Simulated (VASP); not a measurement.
# TiS2 in VASP: single point with LDA

Aim: the single point of TiS2 with LDA.

All numbers are computed with VASP 6.6.1; they aren't measurements. Logs are shortened: lines on timing, memory, paths and dates and some standing lists are left out, and cuts for length are marked.

### Step 1. The cell of the first run

The cell holds a sheet with vacuum, 3 atoms: a = 3.319 Å, b = 3.319 Å, c = 29.520 Å, α = 90.00°, β = 90.00°, γ = 120.00°.

### Step 2. Single point, LDA

INCAR

```
  ALGO = Normal
  DIPOL = 0.5 0.5 0.286
  EDIFF = 1E-6
  ENCUT = 400
  GGA_COMPAT = False
  IDIPOL = 3
  ISIF = 2
  ISMEAR = 0
  LASPH = True
  LCHARG = False
  LDIPOL = True
  LREAL = False
  LWAVE = False
  NBANDS = 19
  NELM = 120
  NELMDL = -8
  PREC = Accurate
  SIGMA = 0.08
```

KPOINTS

```
k-points
0
Gamma
  12 12 1
```

POSCAR

```
TiS2
1.0
    3.3190777493      0.0000000000      0.0000000000
   -1.6595388747      2.8744056480      0.0000000000
    0.0000000000      0.0000000000     29.5200000028
S Ti
2 1
Direct
    0.3333333333      0.6666666667      0.2376030872
    0.6666666667      0.3333333333      0.3335351242
    0.0000000000      0.0000000000      0.2855691057
```

Potentials or basis: VASP PAW LDA potentials, release 64 (S, Ti_sv).

Launch:

```
$ cat potpaw_LDA.64/S/POTCAR potpaw_LDA.64/Ti_sv/POTCAR > POTCAR
$ mpirun -np 1 vasp_std > vasp.out
```

OUTCAR:

```text
EDIFF = 1E-6
   ENCUT = 400
   ISIF = 2
   ISMEAR = 0
   LASPH = True
   LREAL = False
   NELM = 120
   NELMDL = -8
   PREC = Accurate

 ion  position               nearest neighbor table
   1  0.333  0.667  0.238-   3 2.38   3 2.38   3 2.38
   2  0.667  0.333  0.334-   3 2.38   3 2.38   3 2.38
   3  0.000  0.000  0.286-   1 2.38   2 2.38   1 2.38   2 2.38   2 2.38   1 2.38

  LATTYP: Found a hexagonal cell.
 ALAT       =     3.3190777493
 C/A-ratio  =     8.8940369080

  Lattice vectors:

 A1 = (   3.3190777493,   0.0000000000,   0.0000000000)
 A2 = (  -1.6595388747,   2.8744056480,   0.0000000000)
 A3 = (   0.0000000000,   0.0000000000,  29.5200000028)

Analysis of symmetry for initial positions (statically):
=====================================================================
 Subroutine PRICEL returns:
 Original cell was already a primitive cell.

 Routine SETGRP: Setting up the symmetry group for a
 hexagonal supercell.

 Subroutine GETGRP returns: Found 12 space group operations
 (whereof  6 operations were pure point group operations)
 out of a pool of 24 trial point group operations.

The static configuration has the point symmetry C_3v.
 The point group associated with its full space group is D_3d.

Analysis of symmetry for dynamics (positions and initial velocities):
=====================================================================
 Subroutine PRICEL returns:
 Original cell was already a primitive cell.

 Routine SETGRP: Setting up the symmetry group for a
 hexagonal supercell.

 Subroutine GETGRP returns: Found 12 space group operations
 (whereof  6 operations were pure point group operations)
 out of a pool of 24 trial point group operations.

The dynamic configuration has the point symmetry C_3v.
 The point group associated with its full space group is D_3d.

 Subroutine INISYM returns: Found 12 space group operations
 (whereof  6 operations are pure point group operations),
 and found     1 'primitive' translations

----------------------------------------------------------------------------------------

                                     Primitive cell

  volume of cell :     281.6319

  direct lattice vectors                    reciprocal lattice vectors
     3.319077749  0.000000000  0.000000000     0.301288513  0.173949004  0.000000000
    -1.659538875  2.874405648  0.000000000     0.000000000  0.347898008  0.000000000
     0.000000000  0.000000000 29.520000003     0.000000000  0.000000000  0.033875339

  length of vectors
     3.319077749  3.319077749 29.520000003     0.347898008  0.347898008  0.033875339

  position of ions in fractional coordinates (direct lattice)
     0.333333333  0.666666667  0.237603087
     0.666666667  0.333333333  0.333535124
     0.000000000  0.000000000  0.285569106

  ion indices of the primitive-cell ions
   primitive index   ion index
                 1           1
                 2           2
                 3           3

----------------------------------------------------------------------------------------

 KPOINTS: k-points

Automatic generation of k-mesh.
 Grid dimensions read from file:
 generate k-points for:   12   12    1

 Generating k-lattice:

  Cartesian coordinates                     Fractional coordinates (reciprocal lattice)
     0.025107376  0.014495750  0.000000000     0.083333333  0.000000000  0.000000000
     0.000000000  0.028991501  0.000000000     0.000000000  0.083333333  0.000000000
     0.000000000  0.000000000  0.033875339     0.000000000  0.000000000  1.000000000

  Length of vectors
     0.028991501  0.028991501  0.033875339

  Shift w.r.t. Gamma in fractional coordinates (k-lattice)
     0.000000000  0.000000000  0.000000000

 Subroutine IBZKPT returns following result:
 ===========================================

 Found     19 irreducible k-points:

 Following reciprocal coordinates:
            Coordinates               Weight
  0.000000  0.000000  0.000000      1.000000
  0.083333  0.000000  0.000000      6.000000
  0.166667  0.000000  0.000000      6.000000
  0.250000  0.000000  0.000000      6.000000
  0.333333  0.000000  0.000000      6.000000
  0.416667  0.000000  0.000000      6.000000
[... 11 lines left out ...]
  0.333333  0.250000  0.000000     12.000000
  0.333333  0.333333  0.000000      2.000000
   k-points           NKPTS =     19   k-points in BZ     NKDIM =     19   number of bands    NBANDS=     19
   number of dos      NEDOS =    301   number of ions     NIONS =      3
   total plane-waves  NPLWV = 112896
   dimension x,y,z NGX =    24 NGY =   24 NGZ =  196
   dimension x,y,z NGXF=    48 NGYF=   48 NGZF=  392
   ions per type =               2   1
   NGX,Y,Z   is equivalent  to a cutoff of  12.02, 12.02, 11.04 a.u.
   NGXF,Y,Z  is equivalent  to a cutoff of  24.04, 24.04, 22.08 a.u.
 SYSTEM =  unknown system
   PREC   = accura    normal or accurate (medium, high low for compatibility)
   ISTART =      0    job   : 0-new  1-cont  2-samecut
   ICHARG =      2    charge: 1-file 2-atom 10-const
   ISPIN  =      1    spin polarized calculation?
   LNONCOLLINEAR =      F non collinear calculations
   LSORBIT =      F    spin-orbit coupling
   LASPH  =      T    aspherical Exc in radial PAW
   ENCUT  =  400.0 eV  29.40 Ry    5.42 a.u.   5.41  5.41 48.14*2*pi/ulx,y,z
   NELM   =    120;   NELMIN=  2; NELMDL= -8     # of ELM steps
   EDIFF  = 0.1E-05   stopping-criterion for ELM
   LREAL  =      F    real-space projection
   EDIFFG = 0.1E-04   stopping-criterion for IOM
   NSW    =      0    number of steps for IOM
   IBRION =     -1    ionic relax: 0-MD 1-quasi-New 2-CG
   NFREE  =      0    steps in history (QN), initial steepest desc. (CG)
   ISIF   =      2    stress and relaxation
   ISYM   =      2    0-nonsym 1-usesym 2-fastsym
   POTIM  = 0.5000    time-step for ionic-motion
   TEBEG  =    0.0;   TEEND  =   0.0 temperature during run
   PSTRESS=    0.0 pullay stress
   NELECT =      24.0000    total number of electrons
   NUPDOWN=      -1.0000    fix difference up-down
   EMIN   =  10.00;   EMAX   =-10.00  energy-range for DOS
   EFERMI =   0.00;   METHOD = LEGACY
   ISMEAR =     0;   SIGMA  =   0.08  broadening in eV -4-tet -1-fermi 0-gaus
   EFERMI_NEDOS =   21; number of points for ismear=-14 and -15
   IALGO  =     38    algorithm
   IMIX   =      4    mixing-type and parameters
     AMIX     =   0.40;   BMIX     =  1.00
     AMIX_MAG =   1.60;   BMIX_MAG =  1.00
  volume/ion in A,a.u.               =      93.88       633.52
  Fermi-wavevector in a.u.,A,eV,Ry     =   0.720418  1.361393  7.061455  0.519002
  Thomas-Fermi vector in A             =   1.809865
   LORBIT       =      0    0 simple, 1 ext, 2 COOP (PROOUT), +10 PAW based schemes
   GGA     = CA    functional components
   LHFCALC =     F    Hartree Fock is set to
   AEXX    =    0.0000 exact exchange contribution
   IVDW    =     0    specifies the selected vdW correction
   LEPSILON=     F    determine dielectric tensor
   LRPA    =     F    only Hartree local field effects (RPA)
 non-spin polarized calculation
 Gauss-broadening in eV      SIGMA  =   0.08
  energy-cutoff  :      400.00
  volume of cell :      281.63
 maximum number of plane-waves:      5209
 NGX is ok and might be reduce to    24

 dipolmoment           0.000000      0.000000      0.000001 electrons x Angstroem

 number of electron      24.0000001 magnetization

 dipolmoment           0.000000      0.000000     -0.000001 electrons x Angstroem

 Free energy of the ion-electron system (eV)
  ---------------------------------------------------
  ext. energy  EPLUGINS =         0.00000000
  ---------------------------------------------------
  free energy    TOTEN  =       -21.83772726 eV

  energy without entropy =      -21.83580805  energy(sigma->0) =      -21.83676765

 E-fermi :  -3.6822     XC(G=0):  -2.4324

 val. band max:       -3.8989646664   @ k =   0.0833   0.0000   0.0000
 cond. band min:      -3.6687481124   @ k =   0.5000   0.0000   0.0000
 fundamental gap:      0.2302165541
 Fermi energy:        -3.6821888469

 k-point     1 :       0.0000    0.0000    0.0000
  band No.  band energies     occupation
      1     -60.3868      2.00000
      2     -37.0466      2.00000
      3     -36.9656      2.00000
      4     -36.9656      2.00000
      5     -17.3705      2.00000
      6     -16.0710      2.00000
[... 11 lines left out ...]
     18       1.7117      0.00000
     19       1.9058      0.00000

 k-point     2 :       0.0833    0.0000    0.0000
  band No.  band energies     occupation
      1     -60.3855      2.00000
      2     -37.0441      2.00000
      3     -36.9781      2.00000
      4     -36.9684      2.00000
      5     -17.2794      2.00000
      6     -16.0395      2.00000
[... 11 lines left out ...]
     18       1.8685      0.00000
     19       2.0395      0.00000

 k-point     3 :       0.1667    0.0000    0.0000
  band No.  band energies     occupation
      1     -60.3819      2.00000
      2     -37.0372      2.00000
      3     -37.0120      2.00000
      4     -36.9760      2.00000
      5     -17.0185      2.00000
      6     -15.9511      2.00000
[... 11 lines left out ...]
     18       2.2646      0.00000
     19       2.4199      0.00000

 k-point     4 :       0.2500    0.0000    0.0000
  band No.  band energies     occupation
      1     -60.3771      2.00000
      2     -37.0584      2.00000
      3     -37.0274      2.00000
      4     -36.9864      2.00000
      5     -16.6282      2.00000
      6     -15.8236      2.00000
[... 11 lines left out ...]
     18       2.7704      0.00000
     19       2.9963      0.00000

 k-point     5 :       0.3333    0.0000    0.0000
  band No.  band energies     occupation
      1     -60.3723      2.00000
      2     -37.1041      2.00000
      3     -37.0180      2.00000
      4     -36.9968      2.00000
      5     -16.1903      2.00000
      6     -15.6799      2.00000
[... 11 lines left out ...]
     18       2.8786      0.00000
     19       3.7316      0.00000

 k-point     6 :       0.4167    0.0000    0.0000
  band No.  band energies     occupation
      1     -60.3687      2.00000
      2     -37.1373      2.00000
      3     -37.0110      2.00000
      4     -37.0044      2.00000
      5     -15.8527      2.00000
      6     -15.5321      2.00000
[... 11 lines left out ...]
     18       2.6078      0.00000
     19       3.2398      0.00000

 k-point     7 :       0.5000    0.0000    0.0000
  band No.  band energies     occupation
      1     -60.3674      2.00000
      2     -37.1494      2.00000
      3     -37.0085      2.00000
      4     -37.0072      2.00000
      5     -15.7444      2.00000
      6     -15.4451      2.00000
[... 11 lines left out ...]
     18       2.5469      0.00000
     19       2.9852      0.00000

 k-point     8 :       0.0833    0.0833    0.0000
  band No.  band energies     occupation
      1     -60.3830      2.00000
      2     -37.0393      2.00000
      3     -37.0007      2.00000
      4     -36.9742      2.00000
      5     -17.1033      2.00000
      6     -15.9795      2.00000
[... 146 lines left out ...]
 k-point    15 :       0.3333    0.1667    0.0000
  band No.  band energies     occupation
      1     -60.3675      2.00000
      2     -37.1254      2.00000
      3     -37.0315      2.00000
      4     -37.0085      2.00000
      5     -15.7047      2.00000
      6     -15.5106      2.00000
[... 11 lines left out ...]
     18       3.4337      0.00000
     19       4.0586      0.00000

 k-point    16 :       0.4167    0.1667    0.0000
  band No.  band energies     occupation
      1     -60.3664      2.00000
      2     -37.1334      2.00000
      3     -37.0364      2.00000
      4     -37.0064      2.00000
      5     -15.6144      2.00000
      6     -15.4293      2.00000
[... 11 lines left out ...]
     18       3.5537      0.00000
     19       3.6748      0.00000

 k-point    17 :       0.2500    0.2500    0.0000
  band No.  band energies     occupation
      1     -60.3675      2.00000
      2     -37.1140      2.00000
      3     -37.0432      2.00000
      4     -37.0085      2.00000
      5     -15.6845      2.00000
      6     -15.5392      2.00000
[... 11 lines left out ...]
     18       3.8323      0.00000
     19       4.0919      0.00000

 k-point    18 :       0.3333    0.2500    0.0000
  band No.  band energies     occupation
      1     -60.3657      2.00000
      2     -37.1154      2.00000
      3     -37.0620      2.00000
      4     -37.0052      2.00000
      5     -15.5132      2.00000
      6     -15.4456      2.00000
[... 11 lines left out ...]
     18       3.9764      0.00000
     19       4.2281      0.00000

 k-point    19 :       0.3333    0.3333    0.0000
  band No.  band energies     occupation
      1     -60.3651      2.00000
      2     -37.0925      2.00000
      3     -37.0925      2.00000
      4     -37.0040      2.00000
      5     -15.4313      2.00000
      6     -15.4313      2.00000
[... 11 lines left out ...]
     18       4.0296      0.00000
     19       4.7688      0.00000

------------------------ aborting loop because EDIFF is reached ----------------------------------------

 vacuum level on the upper side and lower side of the slab       (xc-potential included)        -0.007        -0.007

  FORCE on cell =-STRESS in cart. coord.  units (eV):
  Direction    XX          YY          ZZ          XY          YZ          ZX
  --------------------------------------------------------------------------------------
  -------------------------------------------------------------------------------------
  Total       -0.0307647     -0.0307647     -0.0290322      0.0000000      0.0000000      0.0000000
  in kB       -0.1750175     -0.1750175     -0.1651617      0.0000000      0.0000000      0.0000000
  external PRESSURE =      -0.1717322 kB  Pullay stress =       0.0000000 kB

 VOLUME and BASIS-vectors are now :
 -----------------------------------------------------------------------------
  energy-cutoff  :      400.00
  volume of cell :      281.63
      direct lattice vectors                 reciprocal lattice vectors
     3.319077749  0.000000000  0.000000000     0.301288513  0.173949004  0.000000000
    -1.659538875  2.874405648  0.000000000     0.000000000  0.347898008  0.000000000
     0.000000000  0.000000000 29.520000003     0.000000000  0.000000000  0.033875339

 POSITION                                       TOTAL-FORCE (eV/Angst)
 -----------------------------------------------------------------------------------
     -0.00000      1.91627      7.01404        -0.000000     -0.000000     -0.024590
      1.65954      0.95814      9.84596         0.000000      0.000000      0.024590
      0.00000      0.00000      8.43000        -0.000000      0.000000      0.000000
 -----------------------------------------------------------------------------------
    total drift:                               -0.000000      0.000000     -0.000050

  FREE ENERGIE OF THE ION-ELECTRON SYSTEM (eV)
  ---------------------------------------------------
  free  energy   TOTEN  =       -21.8377272551 eV

  energy  without entropy=      -21.8358080523  energy(sigma->0) =      -21.83676765

 vacuum level on the upper side and lower side of the slab         2.261         2.261
```

Run time: 1.7 min. Hardware: 1 thread of Intel Xeon Platinum 8259CL at 2.50GHz (Skylake/Cascade Lake), shared host; peak memory 0.28 GiB.

Results:

* Free energy: -21.8377 eV
* Largest force: 0.025 eV/Å
* Band gap on the k mesh: zero (bands 12 and 13 overlap by 0.27 eV)

Forces on the atoms (eV/Å):
```
S    0.000  0.000 -0.025
S    0.000  0.000  0.025
Ti   0.000  0.000  0.000
```

The gap in the log of VASP goes by the Fermi energy; the results here count the filled bands.